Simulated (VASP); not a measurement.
# PN (Cmmm) in VASP: relaxation of cell and atoms with PBE

Aim: the relaxation of cell and atoms of PN with PBE.

All numbers are computed with VASP 6.6.1; they aren't measurements. Logs are shortened: lines on timing, memory, paths and dates and some standing lists are left out, and cuts for length are marked.

## Step 1: The cell of the first run

Symmetry: Cmmm, No. 65, orthorhombic system. The conventional cell has a = 3.626 Å, b = 13.817 Å, c = 2.732 Å, α = 90.00°, β = 90.00°, γ = 90.00°. Within 2.3 Å of P (site symmetry m2m) lie 2 N at 1.62 Å and 2 P at 2.29 Å. N (site symmetry m2m) has 2 P at 1.62 Å within 2.2 Å.

The cell was generated, and may not be a known phase.

## Step 2: Relaxation of cell and atoms, PBE

File INCAR:

```
PREC     = Accurate       # precision mode
ENCUT    = 600            # plane-wave cutoff, eV
EDIFF    = 1E-6           # SCF threshold, eV
ISMEAR   = 0              # smearing method
SIGMA    = 0.01           # smearing width, eV
LREAL    = F              # projectors in reciprocal space
LASPH    = T              # aspherical terms in the spheres
NELM     = 100            # most SCF steps
ALGO     = Normal         # electronic algorithm
ISIF     = 3              # what is computed and relaxed
LWAVE    = F              # write WAVECAR
LCHARG   = F              # write CHGCAR
GGA      = PE             # functional
IBRION   = 2              # ionic algorithm
NSW      = 100            # ionic steps
EDIFFG   = -0.01          # ionic threshold
```

File KPOINTS:

```
regular mesh
0
Gamma
  10 10 14
```

File POSCAR:

```
PN
1.0
    1.8129182463     -6.9084763135      0.0000000000
    1.8129182463      6.9084763135      0.0000000000
    0.0000000000      0.0000000000      2.7316350353
P N
2 2
Direct
    0.1995932268      0.8004067732      0.0000000000
    0.8004067732      0.1995932268      0.0000000000
    0.1369115001      0.8630884999      0.5000000000
    0.8630884999      0.1369115001      0.5000000000
```

Potentials or basis: VASP PAW PBE potentials, release 64 (P, N).

Started as:

```
$ cat potpaw_PBE.64/P/POTCAR potpaw_PBE.64/N/POTCAR > POTCAR
$ mpirun -np 1 vasp_std > vasp.out
```

OUTCAR:

```text
PREC = Accurate
   ENCUT = 600
   EDIFF = 1E-6
   ISMEAR = 0
   LREAL = F
   LASPH = T
   NELM = 100
   ISIF = 3
   GGA = PE
   IBRION = 2
   NSW = 100
   EDIFFG = -0.01

 ion  position               nearest neighbor table
   1  0.200  0.800  0.000-   3 1.62   3 1.62   2 2.29   2 2.29
   2  0.800  0.200  0.000-   4 1.62   4 1.62   1 2.29   1 2.29
   3  0.137  0.863  0.500-   1 1.62   1 1.62
   4  0.863  0.137  0.500-   2 1.62   2 1.62

  LATTYP: Found a base centered orthorhombic cell.
 ALAT       =     3.6258364926
 B/A-ratio  =     3.8106937958
 C/A-ratio  =     0.7533806450

  Lattice vectors:

 A1 = (   1.8129182463,  -6.9084763135,   0.0000000000)
 A2 = (   1.8129182463,   6.9084763135,   0.0000000000)
 A3 = (   0.0000000000,   0.0000000000,   2.7316350353)

Analysis of symmetry for initial positions (statically):
=====================================================================
 Subroutine PRICEL returns:
 Original cell was already a primitive cell.

 Routine SETGRP: Setting up the symmetry group for a
 base centered orthorhombic supercell.

 Subroutine GETGRP returns: Found  8 space group operations
 (whereof  8 operations were pure point group operations)
 out of a pool of  8 trial point group operations.

The static configuration has the point symmetry D_2h.

Analysis of symmetry for dynamics (positions and initial velocities):
=====================================================================
 Subroutine PRICEL returns:
 Original cell was already a primitive cell.

 Routine SETGRP: Setting up the symmetry group for a
 base centered orthorhombic supercell.

 Subroutine GETGRP returns: Found  8 space group operations
 (whereof  8 operations were pure point group operations)
 out of a pool of  8 trial point group operations.

The dynamic configuration has the point symmetry D_2h.

 Subroutine INISYM returns: Found  8 space group operations
 (whereof  8 operations are pure point group operations),
 and found     1 'primitive' translations

----------------------------------------------------------------------------------------

                                     Primitive cell

  volume of cell :      68.4247

  direct lattice vectors                    reciprocal lattice vectors
     1.812918246 -6.908476313  0.000000000     0.275798427 -0.072374859  0.000000000
     1.812918246  6.908476313  0.000000000     0.275798427  0.072374859  0.000000000
     0.000000000  0.000000000  2.731635035     0.000000000  0.000000000  0.366081115

  length of vectors
     7.142388784  7.142388784  2.731635035     0.285136621  0.285136621  0.366081115

  position of ions in fractional coordinates (direct lattice)
     0.199593227  0.800406773  0.000000000
     0.800406773  0.199593227  0.000000000
     0.136911500  0.863088500  0.500000000
     0.863088500  0.136911500  0.500000000

  ion indices of the primitive-cell ions
   primitive index   ion index
                 1           1
                 2           2
                 3           3
                 4           4

----------------------------------------------------------------------------------------

 KPOINTS: regular mesh

Automatic generation of k-mesh.
 Grid dimensions read from file:
 generate k-points for:   10   10   14

 Generating k-lattice:

  Cartesian coordinates                     Fractional coordinates (reciprocal lattice)
     0.027579843 -0.007237486  0.000000000     0.100000000 -0.000000000  0.000000000
     0.027579843  0.007237486  0.000000000    -0.000000000  0.100000000  0.000000000
     0.000000000  0.000000000  0.026148651     0.000000000  0.000000000  0.071428571

  Length of vectors
     0.028513662  0.028513662  0.026148651

  Shift w.r.t. Gamma in fractional coordinates (k-lattice)
     0.000000000  0.000000000  0.000000000

 Subroutine IBZKPT returns following result:
 ===========================================

 Found    248 irreducible k-points:

 Following reciprocal coordinates:
            Coordinates               Weight
  0.000000  0.000000  0.000000      1.000000
  0.100000  0.000000  0.000000      4.000000
  0.200000  0.000000  0.000000      4.000000
  0.300000  0.000000  0.000000      4.000000
  0.400000  0.000000  0.000000      4.000000
  0.500000  0.000000  0.000000      2.000000
[... 16 lines left out ...]
  0.300000  0.300000  0.000000      2.000000
  0.400000  0.300000  0.000000      4.000000
 [... further k-points ...]
   k-points           NKPTS =    248   k-points in BZ     NKDIM =    248   number of bands    NBANDS=     14
   number of dos      NEDOS =    301   number of ions     NIONS =      4
   total plane-waves  NPLWV =  86400
   dimension x,y,z NGX =    60 NGY =   60 NGZ =   24
   dimension x,y,z NGXF=   120 NGYF=  120 NGZF=   48
   ions per type =               2   2
   NGX,Y,Z   is equivalent  to a cutoff of  13.97, 13.97, 14.61 a.u.
   NGXF,Y,Z  is equivalent  to a cutoff of  27.93, 27.93, 29.21 a.u.
 SYSTEM =  unknown system
   PREC   = accura    normal or accurate (medium, high low for compatibility)
   ISTART =      0    job   : 0-new  1-cont  2-samecut
   ICHARG =      2    charge: 1-file 2-atom 10-const
   ISPIN  =      1    spin polarized calculation?
   LNONCOLLINEAR =      F non collinear calculations
   LSORBIT =      F    spin-orbit coupling
   LASPH  =      T    aspherical Exc in radial PAW
   ENCUT  =  600.0 eV  44.10 Ry    6.64 a.u.  14.27 14.27  5.46*2*pi/ulx,y,z
   NELM   =    100;   NELMIN=  2; NELMDL= -5     # of ELM steps
   EDIFF  = 0.1E-05   stopping-criterion for ELM
   LREAL  =      F    real-space projection
   EDIFFG = -.1E-01   stopping-criterion for IOM
   NSW    =    100    number of steps for IOM
   IBRION =      2    ionic relax: 0-MD 1-quasi-New 2-CG
   NFREE  =      1    steps in history (QN), initial steepest desc. (CG)
   ISIF   =      3    stress and relaxation
   ISYM   =      2    0-nonsym 1-usesym 2-fastsym
   POTIM  = 0.5000    time-step for ionic-motion
   TEBEG  =    0.0;   TEEND  =   0.0 temperature during run
   PSTRESS=    0.0 pullay stress
   NELECT =      20.0000    total number of electrons
   NUPDOWN=      -1.0000    fix difference up-down
   EMIN   =  10.00;   EMAX   =-10.00  energy-range for DOS
   EFERMI =   0.00;   METHOD = LEGACY
   ISMEAR =     0;   SIGMA  =   0.01  broadening in eV -4-tet -1-fermi 0-gaus
   EFERMI_NEDOS =   21; number of points for ismear=-14 and -15
   IALGO  =     38    algorithm
   IMIX   =      4    mixing-type and parameters
     AMIX     =   0.40;   BMIX     =  1.00
     AMIX_MAG =   1.60;   BMIX_MAG =  1.00
  volume/ion in A,a.u.               =      17.11       115.44
  Fermi-wavevector in a.u.,A,eV,Ry     =   1.086460  2.053112 16.060256  1.180396
  Thomas-Fermi vector in A             =   2.222597
   LORBIT       =      0    0 simple, 1 ext, 2 COOP (PROOUT), +10 PAW based schemes
   GGA     = PE    functional components
   LHFCALC =     F    Hartree Fock is set to
   AEXX    =    0.0000 exact exchange contribution
   IVDW    =     0    specifies the selected vdW correction
   LEPSILON=     F    determine dielectric tensor
   LRPA    =     F    only Hartree local field effects (RPA)
 conjugate gradient relaxation of ions
 non-spin polarized calculation
 Gauss-broadening in eV      SIGMA  =   0.01
  energy-cutoff  :      600.00
  volume of cell :       68.42
 maximum number of plane-waves:      2314
 NGX is ok and might be reduce to    60

--------------------------------------- Ionic step        1  -------------------------------------------

 number of electron      20.0000002 magnetization

 Free energy of the ion-electron system (eV)
  ---------------------------------------------------
  ext. energy  EPLUGINS =         0.00000000
  ---------------------------------------------------
  free energy    TOTEN  =       -27.18939929 eV

  energy without entropy =      -27.18939929  energy(sigma->0) =      -27.18939929

------------------------ aborting loop because EDIFF is reached ----------------------------------------

  FORCE on cell =-STRESS in cart. coord.  units (eV):
  Direction    XX          YY          ZZ          XY          YZ          ZX
  --------------------------------------------------------------------------------------
  -------------------------------------------------------------------------------------
  Total       -0.0850007     -0.1186434     -0.4156301      0.0000000      0.0000000      0.0000000
  in kB       -1.9903054     -2.7780572     -9.7320528      0.0000000      0.0000000      0.0000000
  external PRESSURE =      -4.8334718 kB  Pullay stress =       0.0000000 kB
[... 213 lines left out ...]
  energy  without entropy=      -27.1906019231  energy(sigma->0) =      -27.19060192

--------------------------------------- Ionic step        7  -------------------------------------------

 number of electron      20.0000002 magnetization

 Free energy of the ion-electron system (eV)
  ---------------------------------------------------
  ext. energy  EPLUGINS =         0.00000000
  ---------------------------------------------------
  free energy    TOTEN  =       -27.19063271 eV

  energy without entropy =      -27.19063271  energy(sigma->0) =      -27.19063271

 E-fermi :   3.2111     XC(G=0):  -8.3429

 val. band max:        3.1490820403   @ k =   0.0000   0.0000   0.1429
 cond. band min:       3.3954849828   @ k =   0.5000   0.5000   0.1429
 fundamental gap:      0.2464029425
 Fermi energy:         3.2110894741

 k-point     1 :       0.0000    0.0000    0.0000
  band No.  band energies     occupation
      1     -16.7774      2.00000
      2     -15.5516      2.00000
      3      -7.5863      2.00000
      4      -3.8167      2.00000
      5      -3.2503      2.00000
      6      -2.8791      2.00000
      7      -1.8312      2.00000
      8      -1.1327      2.00000
      9       0.1959      2.00000
     10       2.8050      2.00000
     11       3.6052      0.00000
     12       5.8065      0.00000
     13       6.9710      0.00000
     14       8.6244      0.00000
[... 375 lines left out ...]
 k-point    24 :       0.4000    0.3000    0.0000
  band No.  band energies     occupation
      1     -16.4134      2.00000
      2     -15.6742      2.00000
      3      -7.3859      2.00000
      4      -5.9076      2.00000
      5      -3.1369      2.00000
      6      -2.9210      2.00000
      7      -1.7728      2.00000
      8      -1.5572      2.00000
      9       1.1608      2.00000
     10       1.8848      2.00000
     11       5.2342      0.00000
     12       6.9724      0.00000
     13       8.1378      0.00000
     14       9.1687      0.00000

 [... further k-points ...]

------------------------ aborting loop because EDIFF is reached ----------------------------------------

  FORCE on cell =-STRESS in cart. coord.  units (eV):
  Direction    XX          YY          ZZ          XY          YZ          ZX
  --------------------------------------------------------------------------------------
  -------------------------------------------------------------------------------------
  Total        0.0041626      0.0219536     -0.0209465     -0.0000000      0.0000000      0.0000000
  in kB        0.0978589      0.5161119     -0.4924341     -0.0000000      0.0000000      0.0000000
  external PRESSURE =       0.0405123 kB  Pullay stress =       0.0000000 kB
[... 19 lines left out ...]
  FREE ENERGIE OF THE ION-ELECTRON SYSTEM (eV)
  ---------------------------------------------------
  free  energy   TOTEN  =       -27.1906327075 eV

  energy  without entropy=      -27.1906327075  energy(sigma->0) =      -27.19063271

 reached required accuracy - stopping structural energy minimisation
```

Wall time 7.9 min (1 thread of Intel Xeon 6975P-C (Granite Rapids), shared host); peak memory 0.48 GiB.

What came out:

* Free energy: -27.1906 eV
* Relaxed volume: 17.04 Å³/atom
* Relaxed cell: a = 7.144 Å, b = 7.144 Å, c = 2.731 Å, α = 90.00°, β = 90.00°, γ = 150.73°
* Space group after relaxing (to 0.1 Å): Cmmm (No. 65)
* Energy gained by relaxing: 0.3 meV/atom
* Ionic steps: 7
* Pressure after relaxing: 0.0 GPa
* Largest force after relaxing: 0.006 eV/Å
* Band gap on the k mesh: 0.25 eV (least direct gap 0.27 eV)

Forces in eV/Å, atoms in the order of the input:
```
P    0.000  0.006  0.000
P    0.000 -0.006  0.000
N    0.000 -0.003  0.000
N    0.000  0.003  0.000
```

The path:
| step | energy change (eV) | largest force (eV/Å) | pressure (GPa) | volume (Å³) |
| --- | --- | --- | --- | --- |
| 1 | 0.0000 | 0.1787 | -0.48 | 68.42 |
| 2 | 0.0068 | 0.4179 | 1.67 | 67.91 |
| 3 | -0.0009 | 0.0305 | 0.05 | 68.29 |
| 4 | -0.0011 | 0.0123 | -0.09 | 68.31 |
| 5 | -0.0011 | 0.0164 | -0.10 | 68.31 |
| 6 | -0.0012 | 0.0042 | -0.04 | 68.23 |
| 7 | -0.0012 | 0.0056 | 0.00 | 68.15 |

Final structure:
```yaml
crystal:
  lattice:
    - [1.80526, -6.91257, 0.00000]
    - [1.80526, 6.91257, 0.00000]
    - [0.00000, 0.00000, 2.73064]
  atoms:
    - { symbol: P, position: [0.19930, 0.80070, 0.00000] }
    - { symbol: P, position: [0.80070, 0.19930, 0.00000] }
    - { symbol: N, position: [0.13706, 0.86294, 0.50000] }
    - { symbol: N, position: [0.86294, 0.13706, 0.50000] }
```

Levels at points of the mesh, in eV from the valence-band top:
```tsv
k point	band 6	band 7	band 8	band 9	band 10	band 11	band 12	band 13	band 14
(0.00, 0.00, 0.00)	-6.03	-4.98	-4.28	-2.95	-0.34	0.46	2.66	3.82	5.48
(0.50, 0.00, 0.00)	-6.16	-4.98	-4.91	-1.80	-1.64	3.31	3.32	7.03	7.11
(0.50, 0.50, 0.00)	-6.03	-5.22	-4.27	-2.61	-0.41	0.43	2.46	3.93	5.48
(0.00, 0.00, 0.50)	-5.22	-3.72	-3.26	-2.77	-2.12	0.98	2.23	2.80	4.72
(0.50, 0.00, 0.50)	-6.75	-4.71	-4.64	-2.91	-2.86	2.30	2.30	3.84	3.94
(0.50, 0.50, 0.50)	-5.12	-3.72	-3.46	-2.78	-2.11	0.95	2.46	2.81	4.63
```

Caveat: semilocal functionals underestimate gaps, and a narrow one can read as zero. A k mesh can miss the band edges.
